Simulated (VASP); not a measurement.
# GaAs (F-43m) in VASP: phonons with r2SCAN

Aim: the phonons of GaAs with r2SCAN.

All numbers are computed with VASP 6.6.1; they aren't measurements. Logs are shortened: lines on timing, memory, paths and dates and some standing lists are left out, and cuts for length are marked.

**1. The cell of the first run**

Symmetry: F-43m, No. 216, cubic system. The conventional cell has a = 5.652 Å, b = 5.652 Å, c = 5.652 Å, α = 90.00°, β = 90.00°, γ = 90.00°. Within 3.2 Å of Ga (site symmetry -43m) lie 4 As at 2.45 Å. As (site symmetry -43m) has 4 Ga at 2.45 Å within 3.2 Å.

**2. Phonons, r2SCAN**

INCAR reads:

```
PREC = Accurate ; ENCUT = 520
EDIFF = 1E-8 ; ISMEAR = 0
SIGMA = 0.01 ; LREAL = False
LASPH = True ; NELM = 80
ALGO = Normal ; ISIF = 2
LWAVE = False ; LCHARG = False
METAGGA = R2SCAN ; LMIXTAU = True
IBRION = 6 ; NFREE = 2
POTIM = 0.015 ; NSW = 1
```

KPOINTS reads:

```
Automatic mesh
0
Gamma
  8 8 8
```

POSCAR reads:

```
GaAs
1.0
    0.0000000000      2.8259000000      2.8259000000
    2.8259000000      0.0000000000      2.8259000000
    2.8259000000      2.8259000000      0.0000000000
Ga As
1 1
Direct
    0.0000000000      0.0000000000      0.0000000000
    0.2500000000      0.2500000000      0.2500000000
```

Potentials or basis: VASP PAW PBE potentials, release 64 (Ga_d, As).

Run with:

```
cat potpaw_PBE.64/Ga_d/POTCAR potpaw_PBE.64/As/POTCAR > POTCAR
mpirun -np 1 vasp_std > vasp.out
```

OUTCAR:

```text
PREC = Accurate
   ENCUT = 520
   EDIFF = 1E-8
   ISMEAR = 0
   LREAL = False
   LASPH = True
   NELM = 80
   ISIF = 2
   METAGGA = R2SCAN
   IBRION = 6
   NFREE = 2
   POTIM = 0.015
   NSW = 1

 ion  position               nearest neighbor table
   1  0.000  0.000  0.000-   2 2.45   2 2.45   2 2.45   2 2.45
   2  0.250  0.250  0.250-   1 2.45   1 2.45   1 2.45   1 2.45

  LATTYP: Found a face centered cubic cell.
 ALAT       =     5.6518000000

  Lattice vectors:

 A1 = (   0.0000000000,   2.8259000000,   2.8259000000)
 A2 = (   2.8259000000,   0.0000000000,   2.8259000000)
 A3 = (   2.8259000000,   2.8259000000,   0.0000000000)

Analysis of symmetry for initial positions (statically):
=====================================================================
 Subroutine PRICEL returns:
 Original cell was already a primitive cell.

 Routine SETGRP: Setting up the symmetry group for a
 face centered cubic supercell.

 Subroutine GETGRP returns: Found 24 space group operations
 (whereof 24 operations were pure point group operations)
 out of a pool of 48 trial point group operations.

The static configuration has the point symmetry T_d .

Analysis of symmetry for dynamics (positions and initial velocities):
=====================================================================
 Subroutine PRICEL returns:
 Original cell was already a primitive cell.

 Routine SETGRP: Setting up the symmetry group for a
 face centered cubic supercell.

 Subroutine GETGRP returns: Found 24 space group operations
 (whereof 24 operations were pure point group operations)
 out of a pool of 48 trial point group operations.

The dynamic configuration has the point symmetry T_d .

 Subroutine INISYM returns: Found 24 space group operations
 (whereof 24 operations are pure point group operations),
 and found     1 'primitive' translations

----------------------------------------------------------------------------------------

                                     Primitive cell

  volume of cell :      45.1336

[... 147 lines left out ...]
  in kB        6.8427772      6.8427772      6.8427772      0.0000000      0.0000000      0.0000000
  external PRESSURE =       6.8427772 kB  Pullay stress =       0.0000000 kB
[... 131 lines left out ...]
--------------------------------------- Ionic step        5  -------------------------------------------

 number of electron      17.9999996 magnetization

 Free energy of the ion-electron system (eV)
  ---------------------------------------------------
  ext. energy  EPLUGINS =         0.00000000
  ---------------------------------------------------
  free energy    TOTEN  =       -27.05134862 eV

  energy without entropy =      -27.05134862  energy(sigma->0) =      -27.05134862

 E-fermi :   3.7834     XC(G=0): -10.2603

 val. band max:        3.7359819938   @ k =   0.0000   0.0000   0.0000
 cond. band min:       4.6934508542   @ k =   0.0000   0.0000   0.0000
 fundamental gap:      0.9574688604
 Fermi energy:         3.7834071847

 k-point     1 :       0.0000    0.0000    0.0000
  band No.  band energies     occupation
      1     -11.5507      2.00000
      2     -11.5492      2.00000
      3     -11.5472      2.00000
      4     -11.4592      2.00000
      5     -11.4592      2.00000
      6      -9.5290      2.00000
      7       3.6409      2.00000
      8       3.6895      2.00000
      9       3.7360      2.00000
     10       4.6935      0.00000
     11       7.6984      0.00000
     12       7.7291      0.00000
     13       7.7622      0.00000
[... 354 lines left out ...]
  band No.  band energies     occupation
      1     -11.6475      2.00000
      2     -11.5209      2.00000
      3     -11.5129      2.00000
      4     -11.4640      2.00000
      5     -11.4555      2.00000
      6      -7.3059      2.00000
      7      -2.9970      2.00000
      8       0.3830      2.00000
      9       1.7079      2.00000
     10       7.0901      0.00000
     11       8.2460      0.00000
     12      10.4607      0.00000
     13      11.9183      0.00000

 [... further k-points ...]
[... 5 lines left out ...]
  --------------------------------------------------------------------------------------
  -------------------------------------------------------------------------------------
  Total        0.1937523      0.1960715      0.1960715      0.0000000      0.1090018      0.0000000
  in kB        6.8779211      6.9602459      6.9602459      0.0000000      3.8694017      0.0000000
  external PRESSURE =       6.9328043 kB  Pullay stress =       0.0000000 kB
[... 17 lines left out ...]
  FREE ENERGIE OF THE ION-ELECTRON SYSTEM (eV)
  ---------------------------------------------------
  free  energy   TOTEN  =       -27.0513486154 eV

  energy  without entropy=      -27.0513486154  energy(sigma->0) =      -27.05134862

 INTERNAL STRAIN TENSORS FROM DISPLACED ATOMS
 ============================================

 INTERNAL STRAIN TENSOR FOR ION    1 for displacements in x,y,z  (eV/Angst):
          X           Y           Z          XY          YZ          ZX
  --------------------------------------------------------------------------------
  x    -0.00000     0.00000     0.00000     0.00000     7.02996     0.00000
  y     0.00000    -0.00000     0.00000     0.00000     0.00000     7.02996
  z     0.00000     0.00000    -0.00000     7.02996     0.00000     0.00000

 INTERNAL STRAIN TENSOR FOR ION    2 for displacements in x,y,z  (eV/Angst):
          X           Y           Z          XY          YZ          ZX
  --------------------------------------------------------------------------------
  x    -0.00000    -0.00000    -0.00000     0.00000    -7.29538     0.00000
  y    -0.00000    -0.00000    -0.00000     0.00000     0.00000    -7.29538
  z    -0.00000    -0.00000    -0.00000    -7.29538     0.00000     0.00000

 Eigenvectors and eigenvalues of the dynamical matrix
 ----------------------------------------------------

   1 f  =    8.073080 THz    50.724655 2PiTHz  269.288949 cm-1    33.387559 meV
             X         Y         Z           dx          dy          dz
      0.000000  0.000000  0.000000     0.719718    0.000000    0.000000
      1.412950  1.412950  1.412950    -0.694266    0.000000    0.000000
[... 21 lines left out ...]
   6 f/i=    0.000182 THz     0.001141 2PiTHz    0.006057 cm-1     0.000751 meV
             X         Y         Z           dx          dy          dz
      0.000000  0.000000  0.000000     0.463874   -0.291636    0.426351
      1.412950  1.412950  1.412950     0.480879   -0.302328    0.441981

 ELASTIC MODULI CONTR FROM IONIC RELAXATION (kBar)
 Direction    XX          YY          ZZ          XY          YZ          ZX
 --------------------------------------------------------------------------------
 XX          -0.0000      0.0000      0.0000     -0.0000      0.0000     -0.0000
 YY           0.0000     -0.0000     -0.0000     -0.0000     -0.0000      0.0000
 ZZ           0.0000     -0.0000     -0.0000      0.0000     -0.0000     -0.0000
 XY          -0.0000     -0.0000      0.0000   -189.1044      0.0000      0.0000
 YZ           0.0000     -0.0000     -0.0000      0.0000   -189.1044      0.0000
 ZX          -0.0000      0.0000     -0.0000      0.0000      0.0000   -189.1044
 --------------------------------------------------------------------------------
```

stdout:

```text
POSCAR found type information on POSCAR GaAs
 POSCAR found :  2 types and       2 ions
 scaLAPACK will be used
 -----------------------------------------------------------------------------
|                                                                             |
|                                                                             |
|     You enforced a specific xc type in the INCAR file but a different       |
|     I HOPE YOU KNOW WHAT YOU ARE DOING!                                     |
|                                                                             |
 -----------------------------------------------------------------------------

 LDA part: xc-table for (None), standard interpolation
 POSCAR, INCAR and KPOINTS ok, starting setup
 FFT: planning ... GRIDC
 FFT: planning ... GRID_SOFT
 FFT: planning ... GRID
 WAVECAR not read
 entering main loop
 Found     2 degrees of freedom:
 Finite differences POTIM= 0.01500 DOF=   2
 bond charge predicted
 Finite differences progress:
 bond charge predicted
 Finite differences progress:
 bond charge predicted
 Finite differences progress:
 bond charge predicted
 Finite differences progress:
```

It took 11 min on 1 thread of AMD EPYC 7R13 (Zen 3), shared host; peak memory 0.23 GiB.

Results:

| Property | Result |
| --- | --- |
| Highest phonon frequency at Γ, LO-TO splitting left out | 269 cm⁻¹ |

Phonon frequencies in cm⁻¹ (negative: imaginary):
```
              q point        frequencies
(0.000, 0.000, 0.000)  0 0 0 269 269 269
```

Caveat: the PAW data sets were made with another functional, which shifts forces and pressure a little.
